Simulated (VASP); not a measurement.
# NaInH2 (P1) in VASP: single point with RPBE

Aim: the single point of NaInH2 with RPBE.

Everything below comes from runs of VASP 6.6.1. Logs are shortened: lines on timing, memory, paths and dates and some standing lists are left out, and cuts for length are marked.

### Step 1. The cell of the first run

The typed cell holds 8 atoms: a = 5.484 Å, b = 5.487 Å, c = 5.609 Å, α = 106.06°, β = 104.73°, γ = 117.77°.

### Step 2. Single point, RPBE

POSCAR reads:

```
NaInH2
1.0
   -3.3050670000      3.3356260000      2.8335440000
    3.2865160000     -3.3565540000      2.8362670000
    3.3868270000      3.4383150000     -2.8575230000
Na In H
2 2 4
Direct
    0.2491690000      0.2681520000      0.9985890000
    0.7210680000      0.7306550000      0.9889060000
    0.7320320000      0.2368100000      0.5034850000
    0.2578590000      0.7653370000      0.4975210000
    0.6656560000      0.2000970000      0.8478320000
    0.2058300000      0.3155280000      0.4898360000
    0.3766500000      0.8586550000      0.1341980000
    0.8216080000      0.7058350000      0.4977600000
```

INCAR.step1 reads:

```
SYSTEM = NaInH2
ALGO     = Normal         ! electronic algorithm
EDIFF    = 1E-6           ! SCF threshold, eV
ENCUT    = 400            ! plane-wave cutoff, eV
GGA      = RP             ! functional
GGA_COMPAT= .FALSE.      
ISIF     = 2              ! what is computed and relaxed
ISMEAR   = 1              ! smearing method
LASPH    = .TRUE.         ! aspherical terms in the spheres
LCHARG   = .TRUE.         ! write CHGCAR
LORBIT   = 11             ! projections on sites
LREAL    = .FALSE.        ! projectors in reciprocal space
LWAVE    = .FALSE.        ! write WAVECAR
NBANDS   = 32             ! bands
NEDOS    = 2001           ! points of the DOS
NELM     = 120            ! most SCF steps
PREC     = Accurate       ! precision mode
SIGMA    = 0.0185         ! smearing width, eV
```

KPOINTS.step1 reads:

```
k-points
0
G
  4 4 4
  0 0 0
```

INCAR.step2 reads:

```
SYSTEM = NaInH2
ALGO     = Normal         ! electronic algorithm
EDIFF    = 1E-6           ! SCF threshold, eV
ENCUT    = 400            ! plane-wave cutoff, eV
GGA      = RP             ! functional
GGA_COMPAT= .FALSE.      
ICHARG   = 11             ! starting density
ISIF     = 2              ! what is computed and relaxed
ISMEAR   = -5             ! smearing method
LASPH    = .TRUE.         ! aspherical terms in the spheres
LCHARG   = .FALSE.        ! write CHGCAR
LORBIT   = 11             ! projections on sites
LREAL    = .FALSE.        ! projectors in reciprocal space
LWAVE    = .FALSE.        ! write WAVECAR
NEDOS    = 2001           ! points of the DOS
NELM     = 120            ! most SCF steps
PREC     = Accurate       ! precision mode
SIGMA    = 0.0185         ! smearing width, eV
```

KPOINTS.step2 reads:

```
k-points
0
G
  6 6 6
  0 0 0
```

Potentials or basis: VASP PAW PBE potentials, release 64 (Na_pv, In_d, H).

The run is started by

```sh
cat potpaw_PBE.64/Na_pv/POTCAR potpaw_PBE.64/In_d/POTCAR potpaw_PBE.64/H/POTCAR > POTCAR
cp INCAR.step1 INCAR
cp KPOINTS.step1 KPOINTS
mpirun -np 1 vasp_std > vasp.out
cp INCAR.step2 INCAR
cp KPOINTS.step2 KPOINTS
mpirun -np 1 vasp_std > vasp.out
```

OUTCAR:

```text
SYSTEM = NaInH2
   EDIFF = 1E-6
   ENCUT = 400
   GGA = RP
   ICHARG = 11
   ISIF = 2
   ISMEAR = -5
   LASPH = .TRUE.
   LORBIT = 11
   LREAL = .FALSE.
   NELM = 120
   PREC = Accurate

 ion  position               nearest neighbor table
   1  0.249  0.268  0.999-   2 2.68   4 3.30   3 3.33   4 3.38
   2  0.721  0.731  0.989-   1 2.68   3 3.30   4 3.36   3 3.37
   3  0.732  0.237  0.503-   7 2.05   5 2.10   8 2.40   6 2.45   4 2.66   4 3.01   2 3.30   1 3.33
                             2 3.37
   4  0.258  0.765  0.498-   5 2.18   8 2.26   6 2.34   7 2.40   3 2.66   3 3.01   1 3.30   2 3.36
                             1 3.38
   5  0.666  0.200  0.848-   3 2.10   4 2.18
   6  0.206  0.316  0.490-   4 2.34   3 2.45
   7  0.377  0.859  0.134-   3 2.05   4 2.40
   8  0.822  0.706  0.498-   4 2.26   3 2.40

  LATTYP: Found a triclinic cell.
 ALAT       =     5.4844179533
 B/A-ratio  =     1.2168798496
 C/A-ratio  =     1.0338161716
 COS(alpha) =     0.0065017238
 COS(beta)  =     0.5163740558
 COS(gamma) =     0.5967748133

  Lattice vectors:

 A1 = (  -3.3050670000,   3.3356260000,   2.8335440000)
 A2 = (  -6.6733430000,  -0.0817610000,   0.0212560000)
 A3 = (  -0.0185510000,  -0.0209280000,   5.6698110000)

Analysis of symmetry for initial positions (statically):
=====================================================================
 Subroutine PRICEL returns:
 Original cell was already a primitive cell.

 Routine SETGRP: Setting up the symmetry group for a
 triclinic supercell.

 Subroutine GETGRP returns: Found  1 space group operations
 (whereof  1 operations were pure point group operations)
 out of a pool of  2 trial point group operations.

The static configuration has the point symmetry C_1 .

Analysis of symmetry for dynamics (positions and initial velocities):
=====================================================================
 Subroutine PRICEL returns:
 Original cell was already a primitive cell.

 Routine SETGRP: Setting up the symmetry group for a
 triclinic supercell.

 Subroutine GETGRP returns: Found  1 space group operations
 (whereof  1 operations were pure point group operations)
 out of a pool of  2 trial point group operations.

The dynamic configuration has the point symmetry C_1 .

 Subroutine INISYM returns: Found  1 space group operations
 (whereof  1 operations are pure point group operations),
 and found     1 'primitive' translations

----------------------------------------------------------------------------------------

                                     Primitive cell

  volume of cell :     128.1295

  direct lattice vectors                    reciprocal lattice vectors
    -3.305067000  3.335626000  2.833544000    -0.001253022  0.148265938  0.176915891
     3.286516000 -3.356554000  2.836267000     0.150427845 -0.001189565  0.176860515
     3.386827000  3.438315000 -2.857523000     0.148066364  0.145841043  0.001022775

  length of vectors
     5.484417953  5.487445004  5.608747174     0.230832387  0.232184395  0.207832394

  position of ions in fractional coordinates (direct lattice)
     0.249169000  0.268152000  0.998589000
     0.721068000  0.730655000  0.988906000
     0.732032000  0.236810000  0.503485000
     0.257859000  0.765337000  0.497521000
     0.665656000  0.200097000  0.847832000
     0.205830000  0.315528000  0.489836000
     0.376650000  0.858655000  0.134198000
     0.821608000  0.705835000  0.497760000

  ion indices of the primitive-cell ions
   primitive index   ion index
                 1           1
                 2           2
                 3           3
                 4           4
                 5           5
                 6           6
                 7           7
                 8           8

----------------------------------------------------------------------------------------

 KPOINTS: k-points

Automatic generation of k-mesh.
 Grid dimensions read from file:
 generate k-points for:    6    6    6

 Generating k-lattice:

  Cartesian coordinates                     Fractional coordinates (reciprocal lattice)
    -0.000208837  0.024710990  0.029485982     0.166666667  0.000000000 -0.000000000
     0.025071308 -0.000198261  0.029476752     0.000000000  0.166666667  0.000000000
     0.024677727  0.024306840  0.000170462     0.000000000 -0.000000000  0.166666667

  Length of vectors
     0.038472064  0.038697399  0.034638732

  Shift w.r.t. Gamma in fractional coordinates (k-lattice)
     0.000000000  0.000000000  0.000000000

 TETIRR: Found    648 inequivalent tetrahedra from     1296

 Subroutine IBZKPT returns following result:
 ===========================================

 Found    112 irreducible k-points:

 Following reciprocal coordinates:
            Coordinates               Weight
  0.000000  0.000000  0.000000      1.000000
  0.166667  0.000000  0.000000      2.000000
  0.333333  0.000000  0.000000      2.000000
  0.500000  0.000000  0.000000      1.000000
 -0.000000  0.166667 -0.000000      2.000000
  0.166667  0.166667 -0.000000      2.000000
[... 16 lines left out ...]
  0.333333  0.000000  0.166667      2.000000
  0.500000  0.000000  0.166667      2.000000
 [... further k-points ...]
   k-points           NKPTS =    112   k-points in BZ     NKDIM =    112   number of bands    NBANDS=     27
   number of dos      NEDOS =   2001   number of ions     NIONS =      8
   total plane-waves  NPLWV =  51840
   dimension x,y,z NGX =    36 NGY =   36 NGZ =   40
   dimension x,y,z NGXF=    72 NGYF=   72 NGZF=   80
   ions per type =               2   2   4
   NGX,Y,Z   is equivalent  to a cutoff of  10.91, 10.91, 11.86 a.u.
   NGXF,Y,Z  is equivalent  to a cutoff of  21.82, 21.81, 23.71 a.u.
 SYSTEM =  NaInH2
   PREC   = accura    normal or accurate (medium, high low for compatibility)
   ISTART =      0    job   : 0-new  1-cont  2-samecut
   ICHARG =     11    charge: 1-file 2-atom 10-const
   ISPIN  =      1    spin polarized calculation?
   LNONCOLLINEAR =      F non collinear calculations
   LSORBIT =      F    spin-orbit coupling
   LASPH  =      T    aspherical Exc in radial PAW
   ENCUT  =  400.0 eV  29.40 Ry    5.42 a.u.   8.94  8.95  9.15*2*pi/ulx,y,z
   NELM   =    120;   NELMIN=  2; NELMDL=  0     # of ELM steps
   EDIFF  = 0.1E-05   stopping-criterion for ELM
   LREAL  =      F    real-space projection
   EDIFFG = 0.1E-04   stopping-criterion for IOM
   NSW    =      0    number of steps for IOM
   IBRION =     -1    ionic relax: 0-MD 1-quasi-New 2-CG
   NFREE  =      0    steps in history (QN), initial steepest desc. (CG)
   ISIF   =      2    stress and relaxation
   ISYM   =      2    0-nonsym 1-usesym 2-fastsym
   POTIM  = 0.5000    time-step for ionic-motion
   TEBEG  =    0.0;   TEEND  =   0.0 temperature during run
   PSTRESS=    0.0 pullay stress
   NELECT =      44.0000    total number of electrons
   NUPDOWN=      -1.0000    fix difference up-down
   EMIN   =  10.00;   EMAX   =-10.00  energy-range for DOS
   EFERMI =   0.00;   METHOD = LEGACY
   ISMEAR =    -5;   SIGMA  =   0.02  broadening in eV -4-tet -1-fermi 0-gaus
   EFERMI_NEDOS =   21; number of points for ismear=-14 and -15
   IALGO  =     38    algorithm
   IMIX   =      4    mixing-type and parameters
     AMIX     =   0.40;   BMIX     =  1.00
     AMIX_MAG =   1.60;   BMIX_MAG =  1.00
  volume/ion in A,a.u.               =      16.02       108.08
  Fermi-wavevector in a.u.,A,eV,Ry     =   1.146417  2.166414 17.881760  1.314272
  Thomas-Fermi vector in A             =   2.283102
   LORBIT       =     11    0 simple, 1 ext, 2 COOP (PROOUT), +10 PAW based schemes
   GGA     = RP    functional components
   LHFCALC =     F    Hartree Fock is set to
   AEXX    =    0.0000 exact exchange contribution
   IVDW    =     0    specifies the selected vdW correction
   LEPSILON=     F    determine dielectric tensor
   LRPA    =     F    only Hartree local field effects (RPA)
 non-spin polarized calculation
 Fermi weights with tetrahedron method with Bloechl corrections
  energy-cutoff  :      400.00
  volume of cell :      128.13
 maximum number of plane-waves:      2348

 number of electron      44.0000013 magnetization

 Free energy of the ion-electron system (eV)
  ---------------------------------------------------
  ext. energy  EPLUGINS =         0.00000000
  ---------------------------------------------------
  free energy    TOTEN  =       -16.33506815 eV

  energy without entropy =      -16.33506815  energy(sigma->0) =      -16.33506815

 E-fermi :   3.9018     XC(G=0):  -8.4575

 val. band max:        3.9438244221   @ k =   0.1667   0.1667   0.3333
 cond. band min:       3.8875305669   @ k =  -0.1667  -0.1667   0.3333
 fundamental gap:     -0.0562938552
 Fermi energy:         3.9017586752

 k-point     1 :       0.0000    0.0000    0.0000
  band No.  band energies     occupation
      1     -22.0218      2.00000
      2     -21.8072      2.00000
      3     -21.8019      2.00000
      4     -21.7722      2.00000
      5     -21.7506      2.00000
      6     -21.7468      2.00000
[... 19 lines left out ...]
     26       5.3750      0.00000
     27       5.5034      0.00000

 k-point     2 :       0.1667    0.0000    0.0000
  band No.  band energies     occupation
      1     -22.0089      2.00000
      2     -21.8067      2.00000
      3     -21.8013      2.00000
      4     -21.7851      2.00000
      5     -21.7518      2.00000
      6     -21.7476      2.00000
[... 652 lines left out ...]
 k-point    24 :       0.5000    0.0000    0.1667
  band No.  band energies     occupation
      1     -21.9545      2.00000
      2     -21.8417      2.00000
      3     -21.8045      2.00000
      4     -21.7980      2.00000
      5     -21.7551      2.00000
      6     -21.7502      2.00000
[... 19 lines left out ...]
     26       7.2554      0.00000
     27       8.0161      0.00000

 [... further k-points ...]

------------------------ aborting loop because EDIFF is reached ----------------------------------------

  FORCE on cell =-STRESS in cart. coord.  units (eV):
  Direction    XX          YY          ZZ          XY          YZ          ZX
  --------------------------------------------------------------------------------------
  -------------------------------------------------------------------------------------
  Total       -0.1805728     -1.2806681     11.5696049      0.8637470     -0.2487478     -0.3071430
  in kB       -2.2579475    -16.0139345    144.6704972     10.8006033     -3.1104319     -3.8406270
  external PRESSURE =      42.1328718 kB  Pullay stress =       0.0000000 kB

 VOLUME and BASIS-vectors are now :
 -----------------------------------------------------------------------------
  energy-cutoff  :      400.00
  volume of cell :      128.13
      direct lattice vectors                 reciprocal lattice vectors
    -3.305067000  3.335626000  2.833544000    -0.001253022  0.148265938  0.176915891
     3.286516000 -3.356554000  2.836267000     0.150427845 -0.001189565  0.176860515
     3.386827000  3.438315000 -2.857523000     0.148066364  0.145841043  0.001022775

 POSITION                                       TOTAL-FORCE (eV/Angst)
 -----------------------------------------------------------------------------------
      3.43981      3.36453     -1.38691         0.001620      0.072376     -0.287806
      3.36738      3.35290      1.28969         0.004919      0.026761      0.345641
      0.06408      3.37806      1.30718        -0.032887      0.003173      1.651744
      3.34807      0.00186      1.47968         0.036683     -0.107128     -1.881243
      1.32904      4.46386      0.03099         0.836080      0.439449      0.019326
      2.01570      1.31170      0.07843        -0.504654      0.298312      0.038739
      2.03164     -1.16434      3.11916        -0.773146     -0.502908      0.072586
      1.29010      2.08286      2.90764         0.431384     -0.230034      0.041013
 -----------------------------------------------------------------------------------
    total drift:                               -0.001116      0.002686      0.004223

  FREE ENERGIE OF THE ION-ELECTRON SYSTEM (eV)
  ---------------------------------------------------
  free  energy   TOTEN  =       -16.3350681466 eV

  energy  without entropy=      -16.3350681466  energy(sigma->0) =      -16.33506815

 total charge

# of ion       s       p       d       tot
------------------------------------------
    1        0.059   5.970   0.000   6.029
    2        0.060   5.971   0.000   6.031
    3        1.046   0.508   9.876  11.430
    4        1.076   0.462   9.869  11.407
    5        0.484   0.007   0.000   0.492
    6        0.460   0.005   0.000   0.465
    7        0.481   0.007   0.000   0.488
    8        0.465   0.005   0.000   0.470
--------------------------------------------------
tot          4.131  12.936  19.744  36.811
```

Run time: 4 min. Hardware: 1 thread of Intel Xeon (Emerald Rapids), shared host; peak memory 0.37 GiB.

Results:

| Property | Result |
| --- | --- |
| Valence electrons inside the program's atomic spheres | Na 6.03; In 11.43, 11.41; H 0.49, 0.47 (each value once) |

Caveat: the k points lie up to 0.36 Å⁻¹ apart; the PAW data sets were made with another functional, which shifts forces and pressure a little; spin-orbit coupling is left out, which moves the levels of the heavy elements.
